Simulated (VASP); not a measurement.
Set up this calculation in VASP 6.6.1, as the native input.

| Property | Result |
| --- | --- |
| Task | single point |
| Functional | PBEsol |
| Potentials or basis | VASP PAW PBE potentials, release 64 (Ni_sv_GW, O) |
| Cutoff | 700 eV |
| k mesh | 12 × 12 × 6 |
| Occupations | gaussian, width 0.05 eV |
| Spin | no spin polarisation |
| Dipole correction | no |
| Further INCAR settings | ALGO = Normal; EDIFF = 1e-06; NBANDS = 22 |

The structure of NiO2 lies in POSCAR:

```
NiO2
1.0
    2.8221285779      0.0000000000      0.0000000000
   -1.4110642890      2.4440350412      0.0000000000
    0.0000000000      0.0000000000      4.8391038725
Ni O
1 2
Direct
    0.0000000000      0.0000000000      0.5000000000
    0.6666666667      0.3333333333      0.6876599244
    0.3333333333      0.6666666667      0.3123400756
```

This cell differs from its parent crystal: c/a of the conventional cell at fixed volume 1.7147.

These files were run (other wordings do the same):

INCAR

```
SYSTEM = NiO2
PREC = Accurate ; ENCUT = 700
EDIFF = 1E-6 ; ISMEAR = 0
SIGMA = 0.05 ; LREAL = .False.
LASPH = .True. ; NELM = 120
ALGO = Normal ; ISIF = 2
LWAVE = .False. ; LCHARG = .False.
GGA = PS ; NBANDS = 22
GGA_COMPAT = .False.
```

KPOINTS

```
regular mesh
0
Gamma
  12 12 6
  0 0 0
```

Potentials or basis: VASP PAW PBE potentials, release 64 (Ni_sv_GW, O).

Launch:

```sh
$ cat potpaw_PBE.64/Ni_sv_GW/POTCAR potpaw_PBE.64/O/POTCAR > POTCAR
$ mpirun -np 1 vasp_std > vasp.out
```

It gave:

```json
{"Pressure": "-2.2 GPa", "Largest force": "0.175 eV/Å", "Band gap on the k mesh": "0.98 eV (least direct gap 1.25 eV)"}
```

Caveat: the PAW data sets were made with another functional, which shifts forces and pressure a little; the run has no spin polarisation.

Wall time 51 s on 1 thread of Intel(R) Xeon(R) 6975P-C (Granite Rapids), with other jobs on the host, peak memory 0.26 GiB.
